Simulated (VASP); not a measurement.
A run of VASP 6.6.1:

INCAR

```
SYSTEM = TaTeS
PREC = Accurate
ENCUT = 400
EDIFF = 1E-6
ISMEAR = 0
SIGMA = 0.1
LREAL = .FALSE.
LASPH = .TRUE.
NELM = 200
ALGO = Normal
ISIF = 2
LWAVE = .FALSE.
LCHARG = .FALSE.
ISPIN = 2
MAGMOM = 1 0 0
LORBIT = 11
LMAXMIX = 4
LDIPOL = .TRUE.
IDIPOL = 3
DIPOL = 0.5 0.5 0.291
GGA = PE
NBANDS = 22
GGA_COMPAT = .FALSE.
NELMDL = -8
```

The input KPOINTS:

```
Automatic mesh
0
G
  6 6 1
  0 0 0
```

The input POSCAR:

```
TaTeS
1.0
    3.5399513441     -0.0000000029      0.0000000000
   -1.7699756695      3.0656877936      0.0000000000
    0.0000000000      0.0000000000     30.6641228800
Ta Te S
1 1 1
Direct
    0.0000000000      0.0000000000      0.2855705085
    0.6666666667      0.3333333333      0.3487462609
    0.3333333333      0.6666666667      0.2397339937
```

Potentials or basis: VASP PAW PBE potentials, release 64 (Ta_pv, Te, S).

Launch:

```sh
$ cat potpaw_PBE.64/Ta_pv/POTCAR potpaw_PBE.64/Te/POTCAR potpaw_PBE.64/S/POTCAR > POTCAR
$ mpirun -np 1 vasp_std > vasp.out
```

Hardware: 1 thread of Intel(R) Xeon(R) Processor (Emerald Rapids) (shared host).

Question: Estimate the wall time of this run.

Answer: Wall time 3.4 min on 1 thread of Intel(R) Xeon(R) Processor (Emerald Rapids), with other jobs on the host, peak memory 0.42 GiB. Counts: scf iterations 35, k points 7.
